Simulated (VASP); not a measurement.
The system is W.

```
W
1.0
     2.59000    0.00000    0.00000
     0.00000    2.59000    0.00000
     0.00000    0.00000    2.59000
W
1
Direct
  0.00000 0.00000 0.00000
```

This isn't the form of W at room conditions, which is bcc.

```yaml
Program: VASP 6.6.1
Task: relaxation of cell and atoms
Functional: r2SCAN
Dispersion: D4
Potentials_or_basis: VASP PAW PBE potentials, release 64 (W_sv)
Cutoff: 550 eV
k_mesh: 9 × 9 × 9
Occupations: fermi-dirac, width 0.1 eV
Spin: no spin polarisation
```

At the start: pressure 9.9 GPa; volume 17.37 Å³/atom.

**Question.** Where does the relaxation end?

**Answer.** Over 4 steps the energy falls by 21.4 meV/atom and the volume is 18.11 Å³/atom (+4.3 %); space group Pm-3m (No. 221, to 0.1 Å) before and after.

Step by step:
```csv
step,energy change (eV),largest force (eV/Å),pressure (GPa),volume (Å³)
1,0.0000,0.0000,9.85,17.37
2,0.0691,0.0000,-20.16,20.20
3,-0.0151,0.0000,-4.83,18.51
4,-0.0214,0.0000,-0.22,18.11
```

Final structure:
```
W
1.0
     2.62620    0.00000    0.00000
     0.00000    2.62620    0.00000
     0.00000    0.00000    2.62620
W
1
Cartesian
  0.0000 0.0000 0.0000
```

Caveat: the PAW data sets were made with another functional, which shifts forces and pressure a little.

Time and hardware: the r2SCAN+D4 cell relaxation behind this took 2.3 min of wall time on one MPI rank of Intel Xeon 8481C. Command: `mpirun -np 1 vasp_std > vasp.out`. The host was shared with other jobs.
